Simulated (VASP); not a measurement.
# SbAu (zincblende type) (F-43m) in VASP: settings compared

The runs below take SbAu (zincblende type) through electric field gradients, with PBEsol, r2SCAN.

All numbers are computed with VASP 6.6.1; they aren't measurements. Logs are shortened: lines on timing, memory, paths and dates and some standing lists are left out, and cuts for length are marked.

### Step 1. The cell of the first run

Symmetry: F-43m, No. 216, cubic system. The conventional cell has a = 6.222 Å, b = 6.222 Å, c = 6.222 Å, α = 90.00°, β = 90.00°, γ = 90.00°. Within 3.6 Å of Au (site symmetry -43m) lie 4 Sb at 2.69 Å. Sb (site symmetry -43m) has 4 Au at 2.69 Å within 3.6 Å.

### Step 2. Electric field gradients, PBEsol

File INCAR:

```
PREC = Accurate
ENCUT = 520
EDIFF = 1E-8
ISMEAR = -1
SIGMA = 0.08
LREAL = False
LASPH = True
NELM = 100
ALGO = Normal
ISIF = 2
LWAVE = False
LCHARG = False
GGA = PS
LEFG = True
NBANDS = 15
```

File KPOINTS:

```
regular mesh
0
Gamma
  10 10 10
```

File POSCAR:

```
SbAu
1.0
    0.0000000000      3.1108764887      3.1108764887
    3.1108764887      0.0000000000      3.1108764887
    3.1108764887      3.1108764887      0.0000000000
Au Sb
1 1
Direct
    0.0000000000      0.0000000000      0.0000000000
    0.2500000000      0.2500000000      0.2500000000
```

Potentials or basis: VASP PAW PBE potentials, release 64 (Au, Sb).

Started as:

```
> cat potpaw_PBE.64/Au/POTCAR potpaw_PBE.64/Sb/POTCAR > POTCAR
> mpirun -np 1 vasp_std > vasp.out
```

OUTCAR:

```text
PREC = Accurate
   ENCUT = 520
   EDIFF = 1E-8
   ISMEAR = -1
   LREAL = False
   LASPH = True
   NELM = 100
   ISIF = 2
   GGA = PS

 ion  position               nearest neighbor table
   1  0.000  0.000  0.000-   2 2.69   2 2.69   2 2.69   2 2.69
   2  0.250  0.250  0.250-   1 2.69   1 2.69   1 2.69   1 2.69

  LATTYP: Found a face centered cubic cell.
 ALAT       =     6.2217529774

  Lattice vectors:

 A1 = (   0.0000000000,   3.1108764887,   3.1108764887)
 A2 = (   3.1108764887,   0.0000000000,   3.1108764887)
 A3 = (   3.1108764887,   3.1108764887,   0.0000000000)

Analysis of symmetry for initial positions (statically):
=====================================================================
 Subroutine PRICEL returns:
 Original cell was already a primitive cell.

 Routine SETGRP: Setting up the symmetry group for a
 face centered cubic supercell.

 Subroutine GETGRP returns: Found 24 space group operations
 (whereof 24 operations were pure point group operations)
 out of a pool of 48 trial point group operations.

The static configuration has the point symmetry T_d .

Analysis of symmetry for dynamics (positions and initial velocities):
=====================================================================
 Subroutine PRICEL returns:
 Original cell was already a primitive cell.

 Routine SETGRP: Setting up the symmetry group for a
 face centered cubic supercell.

 Subroutine GETGRP returns: Found 24 space group operations
 (whereof 24 operations were pure point group operations)
 out of a pool of 48 trial point group operations.

The dynamic configuration has the point symmetry T_d .

 Subroutine INISYM returns: Found 24 space group operations
 (whereof 24 operations are pure point group operations),
 and found     1 'primitive' translations

----------------------------------------------------------------------------------------

                                     Primitive cell

  volume of cell :      60.2113

  direct lattice vectors                    reciprocal lattice vectors
     0.000000000  3.110876489  3.110876489    -0.160726407  0.160726407  0.160726407
     3.110876489  0.000000000  3.110876489     0.160726407 -0.160726407  0.160726407
     3.110876489  3.110876489  0.000000000     0.160726407  0.160726407 -0.160726407

  length of vectors
     4.399443721  4.399443721  4.399443721     0.278386303  0.278386303  0.278386303

  position of ions in fractional coordinates (direct lattice)
     0.000000000  0.000000000  0.000000000
     0.250000000  0.250000000  0.250000000

  ion indices of the primitive-cell ions
   primitive index   ion index
                 1           1
                 2           2

----------------------------------------------------------------------------------------

 KPOINTS: regular mesh

Automatic generation of k-mesh.
 Grid dimensions read from file:
 generate k-points for:   10   10   10

 Generating k-lattice:

  Cartesian coordinates                     Fractional coordinates (reciprocal lattice)
    -0.016072641  0.016072641  0.016072641     0.100000000  0.000000000  0.000000000
     0.016072641 -0.016072641  0.016072641     0.000000000  0.100000000  0.000000000
     0.016072641  0.016072641 -0.016072641     0.000000000  0.000000000  0.100000000

  Length of vectors
     0.027838630  0.027838630  0.027838630

  Shift w.r.t. Gamma in fractional coordinates (k-lattice)
     0.000000000  0.000000000  0.000000000

 Subroutine IBZKPT returns following result:
 ===========================================

 Found     47 irreducible k-points:

 Following reciprocal coordinates:
            Coordinates               Weight
  0.000000  0.000000  0.000000      1.000000
  0.100000  0.000000  0.000000      8.000000
  0.200000  0.000000  0.000000      8.000000
  0.300000  0.000000  0.000000      8.000000
  0.400000  0.000000  0.000000      8.000000
  0.500000  0.000000  0.000000      4.000000
[... 16 lines left out ...]
  0.300000  0.300000  0.000000      6.000000
  0.400000  0.300000  0.000000     24.000000
 [... further k-points ...]
   k-points           NKPTS =     47   k-points in BZ     NKDIM =     47   number of bands    NBANDS=     15
   number of dos      NEDOS =    301   number of ions     NIONS =      2
   total plane-waves  NPLWV =  46656
   dimension x,y,z NGX =    36 NGY =   36 NGZ =   36
   dimension x,y,z NGXF=    72 NGYF=   72 NGZF=   72
   ions per type =               1   1
   NGX,Y,Z   is equivalent  to a cutoff of  13.60, 13.60, 13.60 a.u.
   NGXF,Y,Z  is equivalent  to a cutoff of  27.21, 27.21, 27.21 a.u.
 SYSTEM =  unknown system
   PREC   = accura    normal or accurate (medium, high low for compatibility)
   ISTART =      0    job   : 0-new  1-cont  2-samecut
   ICHARG =      2    charge: 1-file 2-atom 10-const
   ISPIN  =      1    spin polarized calculation?
   LNONCOLLINEAR =      F non collinear calculations
   LSORBIT =      F    spin-orbit coupling
   LASPH  =      T    aspherical Exc in radial PAW
   ENCUT  =  520.0 eV  38.22 Ry    6.18 a.u.   8.18  8.18  8.18*2*pi/ulx,y,z
   NELM   =    100;   NELMIN=  2; NELMDL= -5     # of ELM steps
   EDIFF  = 0.1E-07   stopping-criterion for ELM
   LREAL  =      F    real-space projection
   EDIFFG = 0.1E-06   stopping-criterion for IOM
   NSW    =      0    number of steps for IOM
   IBRION =     -1    ionic relax: 0-MD 1-quasi-New 2-CG
   NFREE  =      0    steps in history (QN), initial steepest desc. (CG)
   ISIF   =      2    stress and relaxation
   ISYM   =      2    0-nonsym 1-usesym 2-fastsym
   POTIM  = 0.5000    time-step for ionic-motion
   TEBEG  =    0.0;   TEEND  =   0.0 temperature during run
   PSTRESS=    0.0 pullay stress
   NELECT =      16.0000    total number of electrons
   NUPDOWN=      -1.0000    fix difference up-down
   EMIN   =  10.00;   EMAX   =-10.00  energy-range for DOS
   EFERMI =   0.00;   METHOD = LEGACY
   ISMEAR =    -1;   SIGMA  =   0.08  broadening in eV -4-tet -1-fermi 0-gaus
   EFERMI_NEDOS =   21; number of points for ismear=-14 and -15
   IALGO  =     38    algorithm
   IMIX   =      4    mixing-type and parameters
     AMIX     =   0.40;   BMIX     =  1.00
     AMIX_MAG =   1.60;   BMIX_MAG =  1.00
  volume/ion in A,a.u.               =      30.11       203.16
  Fermi-wavevector in a.u.,A,eV,Ry     =   1.052500  1.988936 15.071936  1.107756
  Thomas-Fermi vector in A             =   2.187585
   LORBIT       =      0    0 simple, 1 ext, 2 COOP (PROOUT), +10 PAW based schemes
   GGA     = PS    functional components
   LHFCALC =     F    Hartree Fock is set to
   AEXX    =    0.0000 exact exchange contribution
   IVDW    =     0    specifies the selected vdW correction
   LEPSILON=     F    determine dielectric tensor
   LRPA    =     F    only Hartree local field effects (RPA)
 non-spin polarized calculation
  energy-cutoff  :      520.00
  volume of cell :       60.21
 maximum number of plane-waves:      1639
 NGX is ok and might be reduce to    36

 number of electron      16.0000001 magnetization

 Free energy of the ion-electron system (eV)
  ---------------------------------------------------
  ext. energy  EPLUGINS =         0.00000000
  ---------------------------------------------------
  free energy    TOTEN  =        -8.10668977 eV

  energy without entropy =       -8.07701153  energy(sigma->0) =       -8.09185065

 E-fermi :   4.7506     XC(G=0):  -9.4908

 val. band max:        4.7498560971   @ k =   0.5000   0.3000   0.1000
 cond. band min:       4.7620567076   @ k =   0.2000   0.1000   0.0000
 fundamental gap:      0.0122006105
 Fermi energy:         4.7505636772

 k-point     1 :       0.0000    0.0000    0.0000
  band No.  band energies     occupation
      1      -5.8728      2.00000
      2      -0.3751      2.00000
      3      -0.3751      2.00000
      4      -0.3751      2.00000
      5       0.6094      2.00000
      6       0.6094      2.00000
      7       6.8891      0.00000
      8       7.4450      0.00000
      9       7.4450      0.00000
     10       7.4450      0.00000
     11      10.2245      0.00000
     12      10.2245      0.00000
     13      10.2245      0.00000
     14      12.1865      0.00000
[... 401 lines left out ...]
      2      -0.6682      2.00000
      3       0.0798      2.00000
      4       0.0825      2.00000
      5       0.5738      2.00000
      6       0.6965      2.00000
      7       2.4694      2.00000
      8       4.2723      1.99495
      9       4.5145      1.90055
     10       8.5220      0.00000
     11       9.3314      0.00000
     12      13.0361      0.00000
     13      13.8485      0.00000
     14      15.1228      0.00000
     15      16.3033      0.00000

 [... further k-points ...]

------------------------ aborting loop because EDIFF is reached ----------------------------------------

  FORCE on cell =-STRESS in cart. coord.  units (eV):
  Direction    XX          YY          ZZ          XY          YZ          ZX
  --------------------------------------------------------------------------------------
  -------------------------------------------------------------------------------------
  Total       -1.2789277     -1.2789277     -1.2789277      0.0000000      0.0000000      0.0000000
  in kB      -34.0312801    -34.0312801    -34.0312801      0.0000000      0.0000000      0.0000000
  external PRESSURE =     -34.0312801 kB  Pullay stress =       0.0000000 kB

 VOLUME and BASIS-vectors are now :
 -----------------------------------------------------------------------------
  energy-cutoff  :      520.00
  volume of cell :       60.21
      direct lattice vectors                 reciprocal lattice vectors
     0.000000000  3.110876489  3.110876489    -0.160726407  0.160726407  0.160726407
     3.110876489  0.000000000  3.110876489     0.160726407 -0.160726407  0.160726407
     3.110876489  3.110876489  0.000000000     0.160726407  0.160726407 -0.160726407

 POSITION                                       TOTAL-FORCE (eV/Angst)
 -----------------------------------------------------------------------------------
      0.00000      0.00000      0.00000        -0.000000     -0.000000     -0.000000
      1.55544      1.55544      1.55544         0.000000      0.000000      0.000000
 -----------------------------------------------------------------------------------
    total drift:                               -0.000000     -0.000000     -0.000000

  FREE ENERGIE OF THE ION-ELECTRON SYSTEM (eV)
  ---------------------------------------------------
  free  energy   TOTEN  =        -8.1066897672 eV

  energy  without entropy=       -8.0770115282  energy(sigma->0) =       -8.09185065

 Electric field gradients (V/A^2)
---------------------------------------------------------------------
 ion       V_xx      V_yy      V_zz      V_xy      V_xz      V_yz
---------------------------------------------------------------------
   1      -0.000    -0.000     0.000    -0.000    -0.000    -0.000
   2       0.000     0.000     0.000     0.000     0.000     0.000
---------------------------------------------------------------------

 Electric field gradients after diagonalization (V/A^2)
 (convention: |V_zz| > |V_xx| > |V_yy|)
----------------------------------------------------------------------
 ion       V_xx      V_yy      V_zz     asymmetry (V_yy - V_xx)/ V_zz
----------------------------------------------------------------------
   1       0.000     0.000    -0.001       0.000
   2      -0.000    -0.000     0.000       0.000
----------------------------------------------------------------------

           NMR quadrupolar parameters

 Cq : quadrupolar parameter    Cq=e*Q*V_zz/h
 eta: asymmetry parameters     (V_yy - V_xx)/ V_zz
 Q  : nuclear electric quadrupole moment in mb (millibarn)
----------------------------------------------------------------------
 ion       Cq(MHz)       eta       Q (mb)
----------------------------------------------------------------------
   1      -0.000       0.000       1.000
   2       0.000       0.000       1.000
----------------------------------------------------------------------
```

Wall time 64 s (1 thread of Intel Xeon 8481C, shared host); peak memory 0.23 GiB.

Results:

| Quantity | Value |
| --- | --- |
| Free energy | -8.1067 eV |
| Pressure | -3.4 GPa |
| Band gap on the k mesh | zero (bands 8 and 9 overlap by 3.68 eV) |
| Largest electric field gradient by atom | under 0.05 V/Å² on every atom |

Caveat: the cell stands under tension; the PAW data sets were made with another functional, which shifts forces and pressure a little; spin-orbit coupling is left out, which moves the levels of the heavy elements.

### Step 3. Electric field gradients, r2SCAN

POSCAR is that of step 2.

File INCAR.step1:

```
SYSTEM = SbAu
PREC = Accurate ; ENCUT = 520
ISMEAR = -1 ; SIGMA = 0.08
LREAL = .False. ; LASPH = .True.
NELM = 60 ; NBANDS = 15
GGA = PE ; ALGO = Normal
EDIFF = 1E-4 ; LWAVE = .True.
LCHARG = .False.
```

File INCAR.step2:

```
SYSTEM = SbAu
PREC = Accurate ; ENCUT = 520
EDIFF = 1E-8 ; ISMEAR = -1
SIGMA = 0.08 ; LREAL = .False.
LASPH = .True. ; NELM = 60
ALGO = Normal ; ISIF = 2
LWAVE = .False. ; LCHARG = .False.
METAGGA = R2SCAN ; LMIXTAU = .True.
LEFG = .True. ; NBANDS = 15
ISTART = 1
```

File KPOINTS:

```
Automatic mesh
0
Gamma
  10 10 10
  0 0 0
```

Potentials or basis: VASP PAW PBE potentials, release 64 (Au, Sb).

Started as:

```
> cat potpaw_PBE.64/Au/POTCAR potpaw_PBE.64/Sb/POTCAR > POTCAR
> cp INCAR.step1 INCAR
> mpirun -np 1 vasp_std > vasp.out
> cp INCAR.step2 INCAR
> mpirun -np 1 vasp_std > vasp.out
```

OUTCAR:

```text
SYSTEM = SbAu
   PREC = Accurate
   ENCUT = 520
   EDIFF = 1E-8
   ISMEAR = -1
   LREAL = .False.
   LASPH = .True.
   NELM = 60
   ISIF = 2
   METAGGA = R2SCAN
   ISTART = 1

 ion  position               nearest neighbor table
   1  0.000  0.000  0.000-   2 2.69   2 2.69   2 2.69   2 2.69
   2  0.250  0.250  0.250-   1 2.69   1 2.69   1 2.69   1 2.69

  LATTYP: Found a face centered cubic cell.
 ALAT       =     6.2217529774

  Lattice vectors:

 A1 = (   0.0000000000,   3.1108764887,   3.1108764887)
 A2 = (   3.1108764887,   0.0000000000,   3.1108764887)
 A3 = (   3.1108764887,   3.1108764887,   0.0000000000)

Analysis of symmetry for initial positions (statically):
=====================================================================
 Subroutine PRICEL returns:
 Original cell was already a primitive cell.

 Routine SETGRP: Setting up the symmetry group for a
 face centered cubic supercell.

 Subroutine GETGRP returns: Found 24 space group operations
[... 620 lines left out ...]
      direct lattice vectors                 reciprocal lattice vectors
     0.000000000  3.110876489  3.110876489    -0.160726407  0.160726407  0.160726407
     3.110876489  0.000000000  3.110876489     0.160726407 -0.160726407  0.160726407
     3.110876489  3.110876489  0.000000000     0.160726407  0.160726407 -0.160726407

 POSITION                                       TOTAL-FORCE (eV/Angst)
 -----------------------------------------------------------------------------------
      0.00000      0.00000      0.00000        -0.000000     -0.000000     -0.000000
      1.55544      1.55544      1.55544         0.000000      0.000000      0.000000
 -----------------------------------------------------------------------------------
    total drift:                               -0.000000     -0.000000     -0.000000

  FREE ENERGIE OF THE ION-ELECTRON SYSTEM (eV)
  ---------------------------------------------------
  free  energy   TOTEN  =       -76.0150769817 eV

  energy  without entropy=      -75.9864219726  energy(sigma->0) =      -76.00074948

 Electric field gradients (V/A^2)
---------------------------------------------------------------------
 ion       V_xx      V_yy      V_zz      V_xy      V_xz      V_yz
---------------------------------------------------------------------
   1       0.000    -0.000     0.000    -0.000    -0.000    -0.000
   2      -0.000    -0.000    -0.000     0.000     0.000     0.000
---------------------------------------------------------------------

 Electric field gradients after diagonalization (V/A^2)
 (convention: |V_zz| > |V_xx| > |V_yy|)
----------------------------------------------------------------------
 ion       V_xx      V_yy      V_zz     asymmetry (V_yy - V_xx)/ V_zz
----------------------------------------------------------------------
   1       0.000     0.000    -0.001       0.000
   2      -0.000    -0.000     0.000       0.000
----------------------------------------------------------------------

           NMR quadrupolar parameters

 Cq : quadrupolar parameter    Cq=e*Q*V_zz/h
 eta: asymmetry parameters     (V_yy - V_xx)/ V_zz
 Q  : nuclear electric quadrupole moment in mb (millibarn)
----------------------------------------------------------------------
 ion       Cq(MHz)       eta       Q (mb)
----------------------------------------------------------------------
   1      -0.000       0.000       1.000
   2       0.000       0.000       1.000
----------------------------------------------------------------------
```

OSZICAR.step1:

```text
N       E                     dE             d eps       ncg     rms          rms(c)
DAV:   1     0.747410922333E+02    0.74741E+02   -0.64530E+03  1418   0.892E+02
DAV:   2    -0.552498763551E+01   -0.80266E+02   -0.73053E+02  1718   0.179E+02
DAV:   3    -0.765516105281E+01   -0.21302E+01   -0.21161E+01  1732   0.309E+01
DAV:   4    -0.767022750889E+01   -0.15066E-01   -0.15065E-01  1750   0.292E+00
DAV:   5    -0.767048795428E+01   -0.26045E-03   -0.26044E-03  1858   0.364E-01    0.629E+00
DAV:   6    -0.718573446723E+01    0.48475E+00   -0.21765E+00  1529   0.137E+01    0.436E+00
DAV:   7    -0.715924303646E+01    0.26491E-01   -0.89108E-02  1508   0.285E+00    0.244E+00
DAV:   8    -0.714955083692E+01    0.96922E-02   -0.19072E-02  1599   0.797E-01    0.182E-01
DAV:   9    -0.714900397339E+01    0.54686E-03   -0.17476E-03  1704   0.388E-01    0.150E-01
DAV:  10    -0.714898887771E+01    0.15096E-04   -0.23247E-04  1536   0.844E-02
   1 F= -.71489889E+01 E0= -.71340360E+01  d E =-.299058E-01
```

It took 3.6 min on 1 thread of Intel Xeon 8481C, shared host; peak memory 0.24 GiB.

What came out:

| Quantity | Value |
| --- | --- |
| Free energy | -76.0151 eV |
| Pressure | -2.4 GPa |
| Band gap on the k mesh | zero (bands 8 and 9 overlap by 3.83 eV) |
| Largest electric field gradient by atom | under 0.05 V/Å² on every atom |

Caveat: the PAW data sets were made with another functional, which shifts forces and pressure a little; spin-orbit coupling is left out, which moves the levels of the heavy elements.

The gap in the log of VASP goes by the Fermi energy; the results here count the filled bands.